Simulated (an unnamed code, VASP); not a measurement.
One calculation of Pb, two programs

```
Pb
1.0
     0.00000    2.43755    2.43755
     2.43755    0.00000    2.43755
     2.43755    2.43755    0.00000
Pb
1
Direct
  0.00000 0.00000 0.00000
```

Alike in both runs: task single point; functional LDA; k mesh 11 × 11 × 11; occupations fermi-dirac, width 0.1 eV; no spin polarisation.

|  | VASP | unnamed code |
| --- | --- | --- |
| version | VASP 6.6.1 | unnamed code |
| potentials or method | VASP PAW LDA potentials, release 64 (Pb_d), cutoff 520 eV | plane waves (600 eV) with PAW, scalar-relativistic |
| valence electrons in the cell | 14 | 14 |

```tsv
	VASP	unnamed code	unnamed code less VASP
pressure (GPa)	0.0	0.0	-0.07
```

LDA's correlation is that of Perdew and Zunger in VASP and of Perdew and Wang (1992) in the unnamed code.

Neither program's run includes spin-orbit coupling.

Time and hardware:

- unnamed code: 1.4 s of wall time on 2 threads of an Arm Neoverse N1, started by `dft run input.yaml --threads 2 --pin off --max-ram 5120MiB --backend cpu --events-out ev --progress --plain --runs-dir out`.

Each run was timed once on a host shared with other jobs, which can slow it. A time includes anything else that the run computed. The unnamed code was a development build. These times show the scale of the cost.
